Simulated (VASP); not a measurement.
# MoSeS in VASP: single point with r2SCAN+rVV10

Aim: the single point of MoSeS with r2SCAN+rVV10.

All numbers are computed with VASP 6.6.1; they aren't measurements. Logs are shortened: lines on timing, memory, paths and dates and some standing lists are left out, and cuts for length are marked.

### Step 1. The cell of the first run

The cell holds a slab with vacuum, 3 atoms: a = 3.235 Å, b = 3.235 Å, c = 24.600 Å, α = 90.00°, β = 90.00°, γ = 120.00°.

### Step 2. Single point, r2SCAN+rVV10

The input, POSCAR:

```
MoSeS
1.0
    3.2348855361      0.0000000000      0.0000000000
   -1.6174427680      2.8014930526      0.0000000000
    0.0000000000      0.0000000000     24.6000000000
S Mo Se
1 1 1
Direct
    0.6666666667      0.3333333333      0.3029729266
    0.3333333333      0.6666666667      0.3649206367
    0.6666666667      0.3333333333      0.4336385665
```

The input, INCAR.step1:

```
SYSTEM = MoSeS
PREC     = Accurate       ! precision mode
ENCUT    = 440            ! plane-wave cutoff, eV
ISMEAR   = 0              ! smearing method
SIGMA    = 0.04           ! smearing width, eV
LREAL    = .FALSE.        ! projectors in reciprocal space
LASPH    = .TRUE.         ! aspherical terms in the spheres
NELM     = 120            ! most SCF steps
LDIPOL   = .TRUE.       
IDIPOL   = 3            
DIPOL    = 0.5 0.5 0.367
NBANDS   = 20             ! bands
GGA      = PE             ! functional
ALGO     = Normal         ! electronic algorithm
EDIFF    = 1E-5           ! SCF threshold, eV
LWAVE    = .TRUE.         ! write WAVECAR
LCHARG   = .FALSE.        ! write CHGCAR
GGA_COMPAT= .FALSE.      
NELMDL   = -8
```

The input, INCAR.step2:

```
SYSTEM = MoSeS
PREC     = Accurate       ! precision mode
ENCUT    = 440            ! plane-wave cutoff, eV
EDIFF    = 1E-6           ! SCF threshold, eV
ISMEAR   = 0              ! smearing method
SIGMA    = 0.04           ! smearing width, eV
LREAL    = .FALSE.        ! projectors in reciprocal space
LASPH    = .TRUE.         ! aspherical terms in the spheres
NELM     = 120            ! most SCF steps
ALGO     = Normal         ! electronic algorithm
ISIF     = 2              ! what is computed and relaxed
LWAVE    = .FALSE.        ! write WAVECAR
LCHARG   = .FALSE.        ! write CHGCAR
LDIPOL   = .TRUE.       
IDIPOL   = 3            
DIPOL    = 0.5 0.5 0.367
METAGGA  = R2SCAN         ! meta-GGA
LMIXTAU  = .TRUE.       
LUSE_VDW = .TRUE.       
IVDW_NL  = 2            
BPARAM   = 11.95        
CPARAM   = 0.0093       
NBANDS   = 20             ! bands
ISTART   = 1            
GGA_COMPAT= .FALSE.
```

The input, KPOINTS:

```
Automatic mesh
0
G
  12 12 1
  0 0 0
```

Potentials or basis: VASP PAW PBE potentials, release 64 (S, Mo_sv, Se).

The run is started by

```sh
$ cat potpaw_PBE.64/S/POTCAR potpaw_PBE.64/Mo_sv/POTCAR potpaw_PBE.64/Se/POTCAR > POTCAR
$ cp INCAR.step1 INCAR
$ mpirun -np 1 vasp_std > vasp.out
$ cp INCAR.step2 INCAR
$ mpirun -np 1 vasp_std > vasp.out
```

OUTCAR:

```text
SYSTEM = MoSeS
   PREC = Accurate
   ENCUT = 440
   EDIFF = 1E-6
   ISMEAR = 0
   LREAL = .FALSE.
   LASPH = .TRUE.
   NELM = 120
   ISIF = 2
   METAGGA = R2SCAN
   IVDW_NL = 2
   BPARAM = 11.95
   ISTART = 1

 ion  position               nearest neighbor table
   1  0.667  0.333  0.303-   2 2.41   2 2.41   2 2.41
   2  0.333  0.667  0.365-   1 2.41   1 2.41   1 2.41   3 2.52   3 2.52   3 2.52
   3  0.667  0.333  0.434-   2 2.52   2 2.52   2 2.52

  LATTYP: Found a hexagonal cell.
 ALAT       =     3.2348855361
 C/A-ratio  =     7.6045967394

  Lattice vectors:

 A1 = (   3.2348855361,   0.0000000000,   0.0000000000)
 A2 = (  -1.6174427680,   2.8014930526,   0.0000000000)
 A3 = (   0.0000000000,   0.0000000000,  24.6000000000)

Analysis of symmetry for initial positions (statically):
=====================================================================
 Subroutine PRICEL returns:
 Original cell was already a primitive cell.

 Routine SETGRP: Setting up the symmetry group for a
 hexagonal supercell.

 Subroutine GETGRP returns: Found  6 space group operations
 (whereof  6 operations were pure point group operations)
 out of a pool of 24 trial point group operations.

The static configuration has the point symmetry C_3v.

Analysis of symmetry for dynamics (positions and initial velocities):
=====================================================================
 Subroutine PRICEL returns:
 Original cell was already a primitive cell.

 Routine SETGRP: Setting up the symmetry group for a
 hexagonal supercell.

 Subroutine GETGRP returns: Found  6 space group operations
 (whereof  6 operations were pure point group operations)
 out of a pool of 24 trial point group operations.

The dynamic configuration has the point symmetry C_3v.

 Subroutine INISYM returns: Found  6 space group operations
 (whereof  6 operations are pure point group operations),
 and found     1 'primitive' translations

----------------------------------------------------------------------------------------

                                     Primitive cell

  volume of cell :     222.9377

  direct lattice vectors                    reciprocal lattice vectors
     3.234885536  0.000000000  0.000000000     0.309129949  0.178476259  0.000000000
    -1.617442768  2.801493053  0.000000000     0.000000000  0.356952518  0.000000000
     0.000000000  0.000000000 24.600000000     0.000000000  0.000000000  0.040650407

  length of vectors
     3.234885536  3.234885536 24.600000000     0.356952518  0.356952518  0.040650407

  position of ions in fractional coordinates (direct lattice)
     0.666666667  0.333333333  0.302972927
     0.333333333  0.666666667  0.364920637
     0.666666667  0.333333333  0.433638567

  ion indices of the primitive-cell ions
   primitive index   ion index
                 1           1
                 2           2
                 3           3

----------------------------------------------------------------------------------------

 KPOINTS: Automatic mesh

Automatic generation of k-mesh.
 Grid dimensions read from file:
 generate k-points for:   12   12    1

 Generating k-lattice:

  Cartesian coordinates                     Fractional coordinates (reciprocal lattice)
     0.025760829  0.014873022  0.000000000     0.083333333  0.000000000  0.000000000
     0.000000000  0.029746043  0.000000000     0.000000000  0.083333333  0.000000000
     0.000000000  0.000000000  0.040650407     0.000000000  0.000000000  1.000000000

  Length of vectors
     0.029746043  0.029746043  0.040650407

  Shift w.r.t. Gamma in fractional coordinates (k-lattice)
     0.000000000  0.000000000  0.000000000

 Subroutine IBZKPT returns following result:
 ===========================================

 Found     19 irreducible k-points:

 Following reciprocal coordinates:
            Coordinates               Weight
  0.000000  0.000000  0.000000      1.000000
  0.083333  0.000000  0.000000      6.000000
  0.166667  0.000000  0.000000      6.000000
  0.250000 -0.000000  0.000000      6.000000
  0.333333  0.000000  0.000000      6.000000
  0.416667 -0.000000  0.000000      6.000000
[... 11 lines left out ...]
  0.333333  0.250000  0.000000     12.000000
  0.333333  0.333333  0.000000      2.000000
   k-points           NKPTS =     19   k-points in BZ     NKDIM =     19   number of bands    NBANDS=     20
   number of dos      NEDOS =    301   number of ions     NIONS =      3
   total plane-waves  NPLWV =  96768
   dimension x,y,z NGX =    24 NGY =   24 NGZ =  168
   dimension x,y,z NGXF=    48 NGYF=   48 NGZF=  336
   ions per type =               1   1   1
   NGX,Y,Z   is equivalent  to a cutoff of  12.33, 12.33, 11.35 a.u.
   NGXF,Y,Z  is equivalent  to a cutoff of  24.67, 24.67, 22.71 a.u.
 SYSTEM =  MoSeS
   PREC   = accura    normal or accurate (medium, high low for compatibility)
   ISTART =      1    job   : 0-new  1-cont  2-samecut
   ICHARG =      0    charge: 1-file 2-atom 10-const
   ISPIN  =      1    spin polarized calculation?
   LNONCOLLINEAR =      F non collinear calculations
   LSORBIT =      F    spin-orbit coupling
   LASPH  =      T    aspherical Exc in radial PAW
   ENCUT  =  440.0 eV  32.34 Ry    5.69 a.u.   5.53  5.53 42.07*2*pi/ulx,y,z
   NELM   =    120;   NELMIN=  2; NELMDL=  0     # of ELM steps
   EDIFF  = 0.1E-05   stopping-criterion for ELM
   LREAL  =      F    real-space projection
   EDIFFG = 0.1E-04   stopping-criterion for IOM
   NSW    =      0    number of steps for IOM
   IBRION =     -1    ionic relax: 0-MD 1-quasi-New 2-CG
   NFREE  =      0    steps in history (QN), initial steepest desc. (CG)
   ISIF   =      2    stress and relaxation
   ISYM   =      2    0-nonsym 1-usesym 2-fastsym
   POTIM  = 0.5000    time-step for ionic-motion
   TEBEG  =    0.0;   TEEND  =   0.0 temperature during run
   PSTRESS=    0.0 pullay stress
   NELECT =      26.0000    total number of electrons
   NUPDOWN=      -1.0000    fix difference up-down
   EMIN   =  10.00;   EMAX   =-10.00  energy-range for DOS
   EFERMI =   0.00;   METHOD = LEGACY
   ISMEAR =     0;   SIGMA  =   0.04  broadening in eV -4-tet -1-fermi 0-gaus
   EFERMI_NEDOS =   21; number of points for ismear=-14 and -15
   IALGO  =     38    algorithm
   IMIX   =      4    mixing-type and parameters
     AMIX     =   0.40;   BMIX     =  1.00
     AMIX_MAG =   1.60;   BMIX_MAG =  1.00
  volume/ion in A,a.u.               =      74.31       501.49
  Fermi-wavevector in a.u.,A,eV,Ry     =   0.799843  1.511484  8.704311  0.639749
  Thomas-Fermi vector in A             =   1.907025
   LORBIT       =      0    0 simple, 1 ext, 2 COOP (PROOUT), +10 PAW based schemes
   METAGGA = R2SCAN    functional components
   LHFCALC =     F    Hartree Fock is set to
   AEXX    =    0.0000 exact exchange contribution
   IVDW_NL    =     2    kernel type
   BPARAM     =11.9500
   IVDW    =     0    specifies the selected vdW correction
   LEPSILON=     F    determine dielectric tensor
   LRPA    =     F    only Hartree local field effects (RPA)
 non-spin polarized calculation
 Gauss-broadening in eV      SIGMA  =   0.04
  energy-cutoff  :      440.00
  volume of cell :      222.94
 maximum number of plane-waves:      4777
 NGX is ok and might be reduce to    24
   NGX = 11   NGY = 11   NGZ = 85

 number of electron      26.0000003 magnetization

 dipolmoment           0.000000      0.000000     -0.035717 electrons x Angstroem

 Free energy of the ion-electron system (eV)
  ---------------------------------------------------
  ext. energy  EPLUGINS =         0.00000000
  ---------------------------------------------------
  free energy    TOTEN  =       -50.25218065 eV

  energy without entropy =      -50.25218065  energy(sigma->0) =      -50.25218065

 E-fermi :  -2.4391     XC(G=0):  -3.2160

 val. band max:       -2.7782237174   @ k =   0.0000   0.0000   0.0000
 cond. band min:      -1.0856414572   @ k =   0.3333   0.3333   0.0000
 fundamental gap:      1.6925822602
 Fermi energy:        -2.4390743444

 k-point     1 :       0.0000    0.0000    0.0000
  band No.  band energies     occupation
      1     -65.5283      2.00000
      2     -38.9577      2.00000
      3     -38.7548      2.00000
      4     -38.7548      2.00000
      5     -17.6764      2.00000
      6     -16.3072      2.00000
[... 12 lines left out ...]
     19       3.2681      0.00000
     20       3.3610      0.00000

 k-point     2 :       0.0833    0.0000    0.0000
  band No.  band energies     occupation
      1     -65.5261      2.00000
      2     -38.9529      2.00000
      3     -38.7782      2.00000
      4     -38.7601      2.00000
      5     -17.5719      2.00000
      6     -16.2584      2.00000
[... 12 lines left out ...]
     19       3.4189      0.00000
     20       3.5230      0.00000

 k-point     3 :       0.1667    0.0000    0.0000
  band No.  band energies     occupation
      1     -65.5199      2.00000
      2     -38.9397      2.00000
      3     -38.8415      2.00000
      4     -38.7746      2.00000
      5     -17.2734      2.00000
      6     -16.1201      2.00000
[... 12 lines left out ...]
     19       3.8224      0.00000
     20       3.9250      0.00000

 k-point     4 :       0.2500   -0.0000    0.0000
  band No.  band energies     occupation
      1     -65.5114      2.00000
      2     -38.9272      2.00000
      3     -38.9215      2.00000
      4     -38.7942      2.00000
      5     -16.8274      2.00000
      6     -15.9173      2.00000
[... 314 lines left out ...]
 k-point    18 :       0.3333    0.2500    0.0000
  band No.  band energies     occupation
      1     -65.4914      2.00000
      2     -39.0366      2.00000
      3     -38.9317      2.00000
      4     -38.8789      2.00000
      5     -15.5216      2.00000
      6     -15.3241      2.00000
[... 12 lines left out ...]
     19       5.6040      0.00000
     20       6.8220      0.00000

 k-point    19 :       0.3333    0.3333    0.0000
  band No.  band energies     occupation
      1     -65.4902      2.00000
      2     -39.0116      2.00000
      3     -38.9709      2.00000
      4     -38.8764      2.00000
      5     -15.4385      2.00000
      6     -15.2801      2.00000
[... 12 lines left out ...]
     19       4.9281      0.00000
     20       7.2285      0.00000

------------------------ aborting loop because EDIFF is reached ----------------------------------------

 vacuum level on the upper side and lower side of the slab       (xc-potential included)        -0.332         0.360

  FORCE on cell =-STRESS in cart. coord.  units (eV):
  Direction    XX          YY          ZZ          XY          YZ          ZX
  --------------------------------------------------------------------------------------
  -------------------------------------------------------------------------------------
  Total        0.1502944      0.1502944      0.0844300      0.0000000     -0.0000000      0.0000000
  in kB        1.0801148      1.0801148      0.6067694      0.0000000     -0.0000000      0.0000000
  external PRESSURE =       0.9223330 kB  Pullay stress =       0.0000000 kB

 VOLUME and BASIS-vectors are now :
 -----------------------------------------------------------------------------
  energy-cutoff  :      440.00
  volume of cell :      222.94
      direct lattice vectors                 reciprocal lattice vectors
     3.234885536  0.000000000  0.000000000     0.309129949  0.178476259  0.000000000
    -1.617442768  2.801493053  0.000000000     0.000000000  0.356952518  0.000000000
     0.000000000  0.000000000 24.600000000     0.000000000  0.000000000  0.040650407

 POSITION                                       TOTAL-FORCE (eV/Angst)
 -----------------------------------------------------------------------------------
      1.61744      0.93383      7.45313        -0.000000      0.000000     -0.011574
     -0.00000      1.86766      8.97705        -0.000000     -0.000000     -0.059036
      1.61744      0.93383     10.66751         0.000000      0.000000      0.070610
 -----------------------------------------------------------------------------------
    total drift:                               -0.000000     -0.000000     -0.000669

  FREE ENERGIE OF THE ION-ELECTRON SYSTEM (eV)
  ---------------------------------------------------
  free  energy   TOTEN  =       -50.2521806463 eV

  energy  without entropy=      -50.2521806463  energy(sigma->0) =      -50.25218065

 vacuum level on the upper side and lower side of the slab         2.770         3.480
```

Run time: 7 min. Hardware: 1 thread of Intel Xeon Platinum 8375C at 2.90GHz (Ice Lake), shared host; peak memory 0.7 GiB.

Results:

```
Free energy            : -50.2522 eV
Largest force          : 0.071 eV/Å
Band gap on the k mesh : 1.69 eV (least direct gap 1.71 eV)
```

Forces in eV/Å, atoms in the order of the input:
```
S    0.000  0.000 -0.012
Mo   0.000  0.000 -0.059
Se   0.000  0.000  0.071
```

Caveat: the PAW data sets were made with another functional, which shifts forces and pressure a little.
